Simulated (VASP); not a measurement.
# CdF2 (Fm-3m) in VASP: further runs, part 2 of 2

VASP 6.6.1. Earlier steps stand in the parts before.

### 4 Relaxation of cell and atoms, PBEsol, target pressure 20 GPa, at which the enthalpy is minimised

Contents of INCAR:

```
SYSTEM = CdF2
PREC = Accurate
ENCUT = 600
EDIFF = 1E-7
ISMEAR = -1
SIGMA = 0.05
LREAL = .FALSE.
LASPH = .TRUE.
NELM = 100
ALGO = Normal
ISIF = 3
LWAVE = .FALSE.
LCHARG = .FALSE.
GGA = PS
IBRION = 2
NSW = 80
EDIFFG = -0.02
PSTRESS = 200.0
```

Contents of KPOINTS:

```
regular mesh
0
G
  9 9 9
  0 0 0
```

Contents of POSCAR:

```
CdF2
1.0
    0.0000000000      2.6940000000      2.6940000000
    2.6940000000      0.0000000000      2.6940000000
    2.6940000000      2.6940000000      0.0000000000
Cd F
1 2
Direct
    0.0000000000      0.0000000000      0.0000000000
    0.7500000000      0.7500000000      0.7500000000
    0.2500000000      0.2500000000      0.2500000000
```

Potentials or basis: VASP PAW PBE potentials, release 64 (Cd, F).

The run is started by

```
$ cat potpaw_PBE.64/Cd/POTCAR potpaw_PBE.64/F/POTCAR > POTCAR
$ mpirun -np 1 vasp_std > vasp.out
```

OUTCAR:

```text
SYSTEM = CdF2
   PREC = Accurate
   ENCUT = 600
   EDIFF = 1E-7
   ISMEAR = -1
   LREAL = .FALSE.
   LASPH = .TRUE.
   NELM = 100
   ISIF = 3
   GGA = PS
   IBRION = 2
   NSW = 80
   EDIFFG = -0.02
   PSTRESS = 200.0

 ion  position               nearest neighbor table
   1  0.000  0.000  0.000-   2 2.33   2 2.33   2 2.33   2 2.33   3 2.33   3 2.33   3 2.33   3 2.33

   2  0.750  0.750  0.750-   1 2.33   1 2.33   1 2.33   1 2.33
   3  0.250  0.250  0.250-   1 2.33   1 2.33   1 2.33   1 2.33

  LATTYP: Found a face centered cubic cell.
 ALAT       =     5.3880000000

  Lattice vectors:

 A1 = (   0.0000000000,   2.6940000000,   2.6940000000)
 A2 = (   2.6940000000,   0.0000000000,   2.6940000000)
 A3 = (   2.6940000000,   2.6940000000,   0.0000000000)

Analysis of symmetry for initial positions (statically):
=====================================================================
 Subroutine PRICEL returns:
 Original cell was already a primitive cell.

 Routine SETGRP: Setting up the symmetry group for a
 face centered cubic supercell.

 Subroutine GETGRP returns: Found 48 space group operations
 (whereof 48 operations were pure point group operations)
 out of a pool of 48 trial point group operations.

The static configuration has the point symmetry O_h .

Analysis of symmetry for dynamics (positions and initial velocities):
=====================================================================
 Subroutine PRICEL returns:
 Original cell was already a primitive cell.

 Routine SETGRP: Setting up the symmetry group for a
[... 141 lines left out ...]
  energy-cutoff  :      600.00
  volume of cell :       39.10
 maximum number of plane-waves:      1324
   NGX = 15   NGY = 15   NGZ = 15

--------------------------------------- Ionic step        1  -------------------------------------------

 number of electron      25.9999977 magnetization

 Free energy of the ion-electron system (eV)
  ---------------------------------------------------
  ext. energy  EPLUGINS =         0.00000000
  ---------------------------------------------------
  free energy    TOTEN  =       -11.59689356 eV

  energy without entropy =      -11.59689356  energy(sigma->0) =      -11.59689356

 E-fermi :  -0.3608     XC(G=0): -10.7077

 val. band max:       -1.4747997473   @ k =  -0.3333   0.4444   0.2222
 cond. band min:       1.4587001946   @ k =   0.0000   0.0000   0.0000
 fundamental gap:      2.9334999419
 Fermi energy:        -0.3608042002

 k-point     1 :       0.0000    0.0000    0.0000
  band No.  band energies     occupation
      1     -22.1629      2.00000
      2     -21.0268      2.00000
      3      -7.0736      2.00000
      4      -7.0736      2.00000
      5      -7.0736      2.00000
      6      -5.8213      2.00000
[... 587 lines left out ...]
--------------------------------------- Ionic step        4  -------------------------------------------

 number of electron      26.0000000 magnetization

 Free energy of the ion-electron system (eV)
  ---------------------------------------------------
  ext. energy  EPLUGINS =         0.00000000
  ---------------------------------------------------
  free energy    TOTEN  =       -11.33049755 eV

  energy without entropy =      -11.33049755  energy(sigma->0) =      -11.33049755

 E-fermi :   0.7497     XC(G=0): -11.4456

 val. band max:       -0.3853584761   @ k =  -0.3333   0.4444   0.2222
 cond. band min:       2.9920192760   @ k =   0.0000   0.0000   0.0000
 fundamental gap:      3.3773777521
 Fermi energy:         0.7497358184

 k-point     1 :       0.0000    0.0000    0.0000
  band No.  band energies     occupation
      1     -21.9152      2.00000
      2     -20.3542      2.00000
      3      -6.5695      2.00000
      4      -6.5695      2.00000
      5      -6.5695      2.00000
      6      -4.6610      2.00000
[... 505 lines left out ...]
  energy  without entropy=      -11.3304975451  energy(sigma->0) =      -11.33049755

  enthalpy is  TOTEN    =        -7.0396511166 eV   P V=        4.2908464285

 reached required accuracy - stopping structural energy minimisation
```

OSZICAR:

```text
N       E                     dE             d eps       ncg     rms          rms(c)
[... 44 lines left out ...]
DAV:   1    -0.113322478439E+02    0.92335E-02   -0.38150E-02  1210   0.250E+00    0.316E-01
DAV:   2    -0.113306362899E+02    0.16116E-02   -0.53122E-03  1209   0.749E-01    0.839E-02
DAV:   3    -0.113305125143E+02    0.12378E-03   -0.29954E-04  1190   0.376E-01    0.781E-02
DAV:   4    -0.113304987652E+02    0.13749E-04   -0.46007E-05  1288   0.966E-02    0.500E-02
DAV:   5    -0.113304977796E+02    0.98560E-06   -0.12363E-05  1230   0.507E-02    0.590E-03
DAV:   6    -0.113304973724E+02    0.40718E-06   -0.16581E-06  1349   0.319E-02    0.160E-03
DAV:   7    -0.113304975068E+02   -0.13433E-06   -0.29422E-07  1122   0.681E-03    0.689E-04
DAV:   8    -0.113304975451E+02   -0.38325E-07   -0.39492E-08   598   0.371E-03
   4 F= -.70396511E+01 E0= -.70396511E+01  d E =-.324133E+00
```

CONTCAR:

```text
CdF2
   1.00000000000000
    -0.0000000000000000    2.5806623595121927    2.5806623595121927
     2.5806623595121927    0.0000000000000000    2.5806623595121927
     2.5806623595121927    2.5806623595121927   -0.0000000000000000
  Cd              F
     1     2
Direct
     0.0000000000000000    0.0000000000000000    1.0000000000000000
     0.7500000000000000    0.7500000000000000    0.7500000000000000
     0.2500000000000000    0.2500000000000000    0.2500000000000000

  0.00000000E+00  0.00000000E+00  0.00000000E+00
  0.00000000E+00  0.00000000E+00  0.00000000E+00
  0.00000000E+00  0.00000000E+00  0.00000000E+00
```

It took 95 s on 1 thread of Intel Xeon Platinum 8488C (Sapphire Rapids), shared host; peak memory 0.18 GiB.

What came out:

```
Free energy                                                : -11.3305 eV
Relaxed volume                                             : 11.46 Å³/atom
Relaxed cell                                               : a = 3.650 Å, b = 3.650 Å, c = 3.650 Å, α = 60.00°, β = 60.00°, γ = 60.00°
Space group after relaxing (to 0.1 Å)                      : Fm-3m (No. 225)
Energy change on relaxing (the run minimises the enthalpy) : +88.8 meV/atom
Ionic steps                                                : 4
Pressure after relaxing                                    : 20.1 GPa
Band gap on the k mesh                                     : 3.38 eV (least direct gap 3.64 eV)
```

Step by step:
| step | energy change (eV) | largest force (eV/Å) | pressure (GPa) | volume (Å³) |
| --- | --- | --- | --- | --- |
| 1 | 0.0000 | 0.0000 | 0.37 | 39.10 |
| 2 | 1.0152 | 0.0000 | 48.84 | 30.75 |
| 3 | 0.2554 | 0.0000 | 19.55 | 34.46 |
| 4 | 0.2664 | 0.0000 | 20.06 | 34.37 |

Final structure:
```
Cd F
1.0
     0.00000    2.58066    2.58066
     2.58066    0.00000    2.58066
     2.58066    2.58066    0.00000
Cd F
1 2
Direct
  0.00000 0.00000 0.00000
  0.75000 0.75000 0.75000
  0.25000 0.25000 0.25000
```

Caveat: the cell is relaxed towards a set pressure, so the run minimises the enthalpy, not the energy; the PAW data sets were made with another functional, which shifts forces and pressure a little; an odd mesh through Γ misses points on the zone boundary, where band edges can lie. A hybrid or GW would open this gap; PBEsol tends to underestimate it.

### 5 Relaxation of cell and atoms, PBEsol, target pressure 30 GPa, at which the enthalpy is minimised

Contents of INCAR:

```
  PREC = Accurate
  ENCUT = 600
  EDIFF = 1E-7
  ISMEAR = -1
  SIGMA = 0.05
  LREAL = False
  LASPH = True
  NELM = 60
  ALGO = Normal
  ISIF = 3
  LWAVE = False
  LCHARG = False
  GGA = PS
  IBRION = 2
  NSW = 80
  EDIFFG = -0.02
  PSTRESS = 300.0
```

Contents of KPOINTS:

```
regular mesh
0
Gamma
  9 9 9
```

POSCAR is that of step 4.

The run is started by

```
$ cat potpaw_PBE.64/Cd/POTCAR potpaw_PBE.64/F/POTCAR > POTCAR
$ mpirun -np 1 vasp_std > vasp.out
```

Run time: 2.1 min. Hardware: 1 thread of Intel Xeon Platinum 8488C (Sapphire Rapids), shared host; peak memory 0.19 GiB.

The run converged. Its results:

```yaml
Free_energy: -11.0977 eV
Relaxed_volume: 10.96 Å³/atom
Relaxed_cell: a = 3.596 Å, b = 3.596 Å, c = 3.596 Å, α = 60.00°, β = 60.00°, γ = 60.00°
Space_group_after_relaxing_to_0.1_Å: Fm-3m (No. 225)
Energy_change_on_relaxing_the_run_minimises_the_enthalpy: +166.4 meV/atom
Ionic_steps: 7
Pressure_after_relaxing: 30.0 GPa
Band_gap_on_the_k_mesh: 3.53 eV (least direct gap 3.72 eV)
```

Step by step:
```
step  energy change (eV)  largest force (eV/Å)  pressure (GPa)  volume (Å³)
   1              0.0000                0.0000            0.37        39.10
   2              2.7328                0.0000          103.34        26.99
   3              0.4537                0.0000           28.16        33.12
   4              0.4890                0.0000           29.59        32.93
   5              0.5108                0.0000           30.46        32.81
   6              0.4859                0.0000           29.46        32.94
   7              0.4992                0.0000           30.01        32.87
```

Final structure:
```
Cd F
1.0
     0.00000    2.54252    2.54252
     2.54252    0.00000    2.54252
     2.54252    2.54252    0.00000
Cd F
1 2
Cartesian
  0.0000 0.0000 0.0000
  3.8138 3.8138 3.8138
  1.2713 1.2713 1.2713
```

Levels at points of the mesh, in eV from the valence-band top:
| k point | band 11 | band 12 | band 13 | band 14 | band 15 | band 16 |
| --- | --- | --- | --- | --- | --- | --- |
| (0.00, 0.00, 0.00) | -0.19 | -0.19 | -0.19 | 3.53 | 13.24 | 13.24 |

Caveat: the cell is relaxed towards a set pressure, so the run minimises the enthalpy, not the energy; the volume moved by over 15 % at a fixed basis, so the end points are rough; the PAW data sets were made with another functional, which shifts forces and pressure a little; an odd mesh through Γ misses points on the zone boundary, where band edges can lie.

### 6 The runs side by side

```csv
cell,gap on the mesh (eV),pressure (GPa)
relaxed to 5 GPa,3.06,5.0
relaxed to 10 GPa,3.18,10.0
relaxed to 20 GPa,3.38,20.1
relaxed to 30 GPa,3.53,30.0
```

Alike in all rows: task relaxation of cell and atoms; level PBEsol; potentials or basis VASP PAW PBE potentials, release 64 (Cd, F); no spin polarisation; k mesh 9 × 9 × 9; cutoff (eV) 600; smearing fermi-dirac 0.05 eV.

Caveats: the cell is relaxed towards a set pressure, so the run minimises the enthalpy, not the energy; the PAW data sets were made with another functional, which shifts forces and pressure a little; an odd mesh through Γ misses points on the zone boundary, where band edges can lie; the volume moved by over 15 % at a fixed basis, so the end points are rough (at least some runs).

Total energies depend on the potentials used, so only differences within one code and one set of settings carry meaning.
